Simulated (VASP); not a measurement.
Crystal: Be.

```xyz
1
Lattice="-1.1072 1.1072 1.6844 1.1072 -1.1072 1.6844 1.1072 1.1072 -1.6844" Properties=species:S:1:pos:R:3 pbc="T T T"
Be    0.0000    0.0000    0.0000
```

- Program: VASP 6.6.1
- Task: relaxation of cell and atoms
- Functional: r2SCAN
- Potentials or basis: VASP PAW PBE potentials, release 64 (Be)
- Cutoff: 660 eV
- k mesh: 10 × 10 × 10
- Occupations: gaussian, width 0.1 eV
- Spin: no spin polarisation

At the start: pressure -5.6 GPa; volume 8.26 Å³/atom.

Q: Where does the relaxation end?

A: Over 5 steps the energy falls by 11.1 meV/atom and the volume is 7.86 Å³/atom (-4.8 %); space group I4/mmm (No. 139, to 0.1 Å) before, Fm-3m (No. 225, to 0.1 Å).

The path:
| step | energy change (eV) | largest force (eV/Å) | pressure (GPa) | volume (Å³) |
| --- | --- | --- | --- | --- |
| 1 | 0.0000 | 0.0000 | -5.59 | 8.26 |
| 2 | -0.0105 | 0.0000 | -0.77 | 7.92 |
| 3 | -0.0109 | 0.0000 | 0.30 | 7.85 |
| 4 | -0.0109 | 0.0000 | 0.47 | 7.84 |
| 5 | -0.0111 | 0.0000 | 0.14 | 7.86 |

Final structure:
```
Be
1.0
    -1.09947    1.09947    1.62560
     1.09947   -1.09947    1.62560
     1.09947    1.09947   -1.62560
Be
1
Cartesian
  -1.0995 1.0995 1.6256
```

Caveat: the PAW data sets were made with another functional, which shifts forces and pressure a little.

Time and hardware: the r2SCAN cell relaxation behind this took 96 s on one MPI rank of Intel Xeon 8481C. Command: `mpirun -np 1 vasp_std > vasp.out`. The host was shared with other jobs.
